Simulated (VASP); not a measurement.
# Mg (Fm-3m) in VASP: further runs

Mg is run at these levels: PBE; tasks: single point.

Program: VASP 6.6.1. These are calculated values, not measurements. Logs are shortened: lines on timing, memory, paths and dates and some standing lists are left out, and cuts for length are marked.

## (1) The cell of the first run

The structure is cubic, space group Fm-3m (No. 225). Conventional cell: a = 4.356 Å, b = 4.356 Å, c = 4.356 Å, α = 90.00°, β = 90.00°, γ = 90.00°. Mg (site symmetry m-3m) has 12 Mg at 3.08 Å within 4.1 Å.

This isn't the form of Mg at room conditions, which is hcp.

## (2) Single point, PBE (strained)

INCAR

```
SYSTEM = Mg
PREC     = Accurate       ! precision mode
ENCUT    = 600            ! plane-wave cutoff, eV
EDIFF    = 1E-6           ! SCF threshold, eV
ISMEAR   = 0              ! smearing method
SIGMA    = 0.1            ! smearing width, eV
LREAL    = .FALSE.        ! projectors in reciprocal space
LASPH    = .TRUE.         ! aspherical terms in the spheres
NELM     = 120            ! most SCF steps
ALGO     = Normal         ! electronic algorithm
ISIF     = 2              ! what is computed and relaxed
LWAVE    = .FALSE.        ! write WAVECAR
LCHARG   = .FALSE.        ! write CHGCAR
GGA      = PE             ! functional
NBANDS   = 7              ! bands
GGA_COMPAT= .FALSE.
```

KPOINTS

```
Automatic mesh
0
G
  16 16 16
  0 0 0
```

POSCAR

```
Mg
1.0
    0.0000000000      2.1782299885      2.1782299885
    2.1782299885      0.0000000000      2.1782299885
    2.1782299885      2.1782299885      0.0000000000
Mg
1
Direct
    0.0000000000      0.0000000000      0.0000000000
```

Potentials or basis: VASP PAW PBE potentials, release 64 (Mg).

Launch:

```bash
$ cat potpaw_PBE.64/Mg/POTCAR > POTCAR
$ mpirun -np 1 vasp_std > vasp.out
```

OUTCAR:

```text
SYSTEM = Mg
   PREC = Accurate
   ENCUT = 600
   EDIFF = 1E-6
   ISMEAR = 0
   LREAL = .FALSE.
   LASPH = .TRUE.
   NELM = 120
   ISIF = 2
   GGA = PE

 ion  position               nearest neighbor table
   1  0.000  0.000  0.000-

  LATTYP: Found a face centered cubic cell.
 ALAT       =     4.3564599770

  Lattice vectors:

 A1 = (   0.0000000000,   2.1782299885,   2.1782299885)
 A2 = (   2.1782299885,   0.0000000000,   2.1782299885)
 A3 = (   2.1782299885,   2.1782299885,   0.0000000000)

Analysis of symmetry for initial positions (statically):
=====================================================================
 Subroutine PRICEL returns:
 Original cell was already a primitive cell.

 Routine SETGRP: Setting up the symmetry group for a
 face centered cubic supercell.

 Subroutine GETGRP returns: Found 48 space group operations
 (whereof 48 operations were pure point group operations)
 out of a pool of 48 trial point group operations.

The static configuration has the point symmetry O_h .

Analysis of symmetry for dynamics (positions and initial velocities):
=====================================================================
 Subroutine PRICEL returns:
 Original cell was already a primitive cell.

 Routine SETGRP: Setting up the symmetry group for a
 face centered cubic supercell.

 Subroutine GETGRP returns: Found 48 space group operations
 (whereof 48 operations were pure point group operations)
 out of a pool of 48 trial point group operations.

The dynamic configuration has the point symmetry O_h .

 Subroutine INISYM returns: Found 48 space group operations
 (whereof 48 operations are pure point group operations),
 and found     1 'primitive' translations

----------------------------------------------------------------------------------------

                                     Primitive cell

  volume of cell :      20.6700

  direct lattice vectors                    reciprocal lattice vectors
     0.000000000  2.178229989  2.178229989    -0.229544172  0.229544172  0.229544172
     2.178229989  0.000000000  2.178229989     0.229544172 -0.229544172  0.229544172
     2.178229989  2.178229989  0.000000000     0.229544172  0.229544172 -0.229544172

  length of vectors
     3.080482392  3.080482392  3.080482392     0.397582169  0.397582169  0.397582169

  position of ions in fractional coordinates (direct lattice)
     0.000000000  0.000000000  0.000000000

  ion indices of the primitive-cell ions
   primitive index   ion index
                 1           1

----------------------------------------------------------------------------------------

 KPOINTS: Automatic mesh

Automatic generation of k-mesh.
 Grid dimensions read from file:
 generate k-points for:   16   16   16

 Generating k-lattice:

  Cartesian coordinates                     Fractional coordinates (reciprocal lattice)
    -0.014346511  0.014346511  0.014346511     0.062500000  0.000000000  0.000000000
     0.014346511 -0.014346511  0.014346511     0.000000000  0.062500000  0.000000000
     0.014346511  0.014346511 -0.014346511     0.000000000  0.000000000  0.062500000

  Length of vectors
     0.024848886  0.024848886  0.024848886

  Shift w.r.t. Gamma in fractional coordinates (k-lattice)
     0.000000000  0.000000000  0.000000000

 Subroutine IBZKPT returns following result:
 ===========================================

 Found    145 irreducible k-points:

 Following reciprocal coordinates:
            Coordinates               Weight
  0.000000  0.000000  0.000000      1.000000
  0.062500  0.000000  0.000000      8.000000
  0.125000  0.000000  0.000000      8.000000
  0.187500  0.000000  0.000000      8.000000
  0.250000  0.000000  0.000000      8.000000
  0.312500  0.000000  0.000000      8.000000
[... 16 lines left out ...]
 -0.125000  0.062500  0.000000     24.000000
 -0.062500  0.062500  0.000000     12.000000
 [... further k-points ...]
   k-points           NKPTS =    145   k-points in BZ     NKDIM =    145   number of bands    NBANDS=      7
   number of dos      NEDOS =    301   number of ions     NIONS =      1
   total plane-waves  NPLWV =  21952
   dimension x,y,z NGX =    28 NGY =   28 NGZ =   28
   dimension x,y,z NGXF=    56 NGYF=   56 NGZF=   56
   ions per type =               1
   NGX,Y,Z   is equivalent  to a cutoff of  15.11, 15.11, 15.11 a.u.
   NGXF,Y,Z  is equivalent  to a cutoff of  30.22, 30.22, 30.22 a.u.
 SYSTEM =  Mg
   PREC   = accura    normal or accurate (medium, high low for compatibility)
   ISTART =      0    job   : 0-new  1-cont  2-samecut
   ICHARG =      2    charge: 1-file 2-atom 10-const
   ISPIN  =      1    spin polarized calculation?
   LNONCOLLINEAR =      F non collinear calculations
   LSORBIT =      F    spin-orbit coupling
   LASPH  =      T    aspherical Exc in radial PAW
   ENCUT  =  600.0 eV  44.10 Ry    6.64 a.u.   6.15  6.15  6.15*2*pi/ulx,y,z
   NELM   =    120;   NELMIN=  2; NELMDL= -5     # of ELM steps
   EDIFF  = 0.1E-05   stopping-criterion for ELM
   LREAL  =      F    real-space projection
   EDIFFG = 0.1E-04   stopping-criterion for IOM
   NSW    =      0    number of steps for IOM
   IBRION =     -1    ionic relax: 0-MD 1-quasi-New 2-CG
   NFREE  =      0    steps in history (QN), initial steepest desc. (CG)
   ISIF   =      2    stress and relaxation
   ISYM   =      2    0-nonsym 1-usesym 2-fastsym
   POTIM  = 0.5000    time-step for ionic-motion
   TEBEG  =    0.0;   TEEND  =   0.0 temperature during run
   PSTRESS=    0.0 pullay stress
   NELECT =       2.0000    total number of electrons
   NUPDOWN=      -1.0000    fix difference up-down
   EMIN   =  10.00;   EMAX   =-10.00  energy-range for DOS
   EFERMI =   0.00;   METHOD = LEGACY
   ISMEAR =     0;   SIGMA  =   0.10  broadening in eV -4-tet -1-fermi 0-gaus
   EFERMI_NEDOS =   21; number of points for ismear=-14 and -15
   IALGO  =     38    algorithm
   IMIX   =      4    mixing-type and parameters
     AMIX     =   0.40;   BMIX     =  1.00
     AMIX_MAG =   1.60;   BMIX_MAG =  1.00
  volume/ion in A,a.u.               =      20.67       139.49
  Fermi-wavevector in a.u.,A,eV,Ry     =   0.751573  1.420267  7.685411  0.564862
  Thomas-Fermi vector in A             =   1.848585
   LORBIT       =      0    0 simple, 1 ext, 2 COOP (PROOUT), +10 PAW based schemes
   GGA     = PE    functional components
   LHFCALC =     F    Hartree Fock is set to
   AEXX    =    0.0000 exact exchange contribution
   IVDW    =     0    specifies the selected vdW correction
   LEPSILON=     F    determine dielectric tensor
   LRPA    =     F    only Hartree local field effects (RPA)
 non-spin polarized calculation
 Gauss-broadening in eV      SIGMA  =   0.10
  energy-cutoff  :      600.00
  volume of cell :       20.67
 maximum number of plane-waves:       701
 NGX is ok and might be reduce to    28

 number of electron       2.0000000 magnetization

 Free energy of the ion-electron system (eV)
  ---------------------------------------------------
  ext. energy  EPLUGINS =         0.00000000
  ---------------------------------------------------
  free energy    TOTEN  =        -1.46033085 eV

  energy without entropy =       -1.45732178  energy(sigma->0) =       -1.45882631

 E-fermi :   3.1800     XC(G=0):  -8.8227

 val. band max:        3.1771171956   @ k =  -0.3125   0.3750   0.1250
 cond. band min:       3.3290240549   @ k =  -0.3125   0.3750   0.1875
 fundamental gap:      0.1519068593
 Fermi energy:         3.1800103364

 k-point     1 :       0.0000    0.0000    0.0000
  band No.  band energies     occupation
      1      -4.1919      2.00000
      2      16.2198      0.00000
      3      16.2198      0.00000
      4      16.2198      0.00000
      5      18.6714      0.00000
      6      18.7306      0.00000
      7      18.7306      0.00000

 k-point     2 :       0.0625    0.0000    0.0000
  band No.  band energies     occupation
      1      -4.0987      2.00000
      2      14.7980      0.00000
      3      16.0457      0.00000
      4      16.0457      0.00000
      5      18.5669      0.00000
      6      19.0566      0.00000
      7      19.0566      0.00000

 k-point     3 :       0.1250    0.0000    0.0000
  band No.  band energies     occupation
      1      -3.8196      2.00000
      2      12.6466      0.00000
      3      15.6948      0.00000
      4      15.6948      0.00000
      5      18.2407      0.00000
      6      19.8556      0.00000
      7      19.8556      0.00000

 k-point     4 :       0.1875    0.0000    0.0000
  band No.  band energies     occupation
      1      -3.3565      2.00000
      2      10.5025      0.00000
      3      15.3600      0.00000
      4      15.3600      0.00000
      5      17.8833      0.00000
      6      19.7028      0.00000
      7      19.7028      0.00000

 k-point     5 :       0.2500    0.0000    0.0000
  band No.  band energies     occupation
      1      -2.7123      2.00000
      2       8.4559      0.00000
      3      15.1147      0.00000
      4      15.1147      0.00000
      5      17.5977      0.00000
      6      18.6661      0.00000
      7      18.6661      0.00000

 k-point     6 :       0.3125    0.0000    0.0000
  band No.  band energies     occupation
      1      -1.8913      2.00000
      2       6.5349      0.00000
      3      14.9798      0.00000
      4      14.9798      0.00000
      5      17.4288      0.00000
      6      17.7734      0.00000
      7      17.7734      0.00000

 k-point     7 :       0.3750    0.0000    0.0000
  band No.  band energies     occupation
      1      -0.8994      2.00000
      2       4.7545      0.00000
      3      14.9521      0.00000
      4      14.9521      0.00000
      5      17.0576      0.00000
      6      17.0576      0.00000
      7      17.3799      0.00000
[... 121 lines left out ...]
 k-point    20 :      -0.3125    0.0625    0.0000
  band No.  band energies     occupation
      1      -1.4990      2.00000
      2       5.9949      0.00000
      3      13.2587      0.00000
      4      15.7465      0.00000
      5      16.8369      0.00000
      6      17.5329      0.00000
      7      18.4184      0.00000

 k-point    21 :      -0.2500    0.0625    0.0000
  band No.  band energies     occupation
      1      -2.3769      2.00000
      2       7.8627      0.00000
      3      13.3581      0.00000
      4      16.0926      0.00000
      5      17.3984      0.00000
      6      18.1108      0.00000
      7      18.7975      0.00000

 k-point    22 :      -0.1875    0.0625    0.0000
  band No.  band energies     occupation
      1      -3.0798      2.00000
      2       9.8524      0.00000
      3      13.6091      0.00000
      4      16.3298      0.00000
      5      18.3031      0.00000
      6      18.4647      0.00000
      7      19.6244      0.00000

 k-point    23 :      -0.1250    0.0625    0.0000
  band No.  band energies     occupation
      1      -3.6032      2.00000
      2      11.9169      0.00000
      3      14.0273      0.00000
      4      16.5084      0.00000
      5      18.7840      0.00000
      6      19.1649      0.00000
      7      19.7240      0.00000

 k-point    24 :      -0.0625    0.0625    0.0000
  band No.  band energies     occupation
      1      -3.9435      2.00000
      2      13.8077      0.00000
      3      14.7689      0.00000
      4      16.4615      0.00000
      5      18.8742      0.00000
      6      18.9132      0.00000
      7      19.5457      0.00000

 [... further k-points ...]

------------------------ aborting loop because EDIFF is reached ----------------------------------------

  FORCE on cell =-STRESS in cart. coord.  units (eV):
  Direction    XX          YY          ZZ          XY          YZ          ZX
  --------------------------------------------------------------------------------------
  -------------------------------------------------------------------------------------
  Total        0.6228764      0.6228764      0.6228764      0.0000000      0.0000000     -0.0000000
  in kB       48.2804456     48.2804456     48.2804456      0.0000000      0.0000000     -0.0000000
  external PRESSURE =      48.2804456 kB  Pullay stress =       0.0000000 kB

 VOLUME and BASIS-vectors are now :
 -----------------------------------------------------------------------------
  energy-cutoff  :      600.00
  volume of cell :       20.67
      direct lattice vectors                 reciprocal lattice vectors
     0.000000000  2.178229989  2.178229989    -0.229544172  0.229544172  0.229544172
     2.178229989  0.000000000  2.178229989     0.229544172 -0.229544172  0.229544172
     2.178229989  2.178229989  0.000000000     0.229544172  0.229544172 -0.229544172

 POSITION                                       TOTAL-FORCE (eV/Angst)
 -----------------------------------------------------------------------------------
      0.00000      0.00000      0.00000         0.000000      0.000000      0.000000
 -----------------------------------------------------------------------------------
    total drift:                                0.000000     -0.000000     -0.000000

  FREE ENERGIE OF THE ION-ELECTRON SYSTEM (eV)
  ---------------------------------------------------
  free  energy   TOTEN  =        -1.4603308459 eV

  energy  without entropy=       -1.4573217783  energy(sigma->0) =       -1.45882631
```

Run time: 32 s. Hardware: 1 thread of Intel Xeon Platinum 8259CL at 2.50GHz (Skylake/Cascade Lake), shared host; peak memory 0.17 GiB.

What came out:

- Free energy: -1.4603 eV
- Pressure: 4.8 GPa
- Band gap on the k mesh: zero (bands 1 and 2 overlap by 2.79 eV)

Caveat: the cell differs from its parent crystal (strained); the cell stands under pressure.

(Continued in part 2 of 2.)

The gap in the log of VASP goes by the Fermi energy; the results here count the filled bands.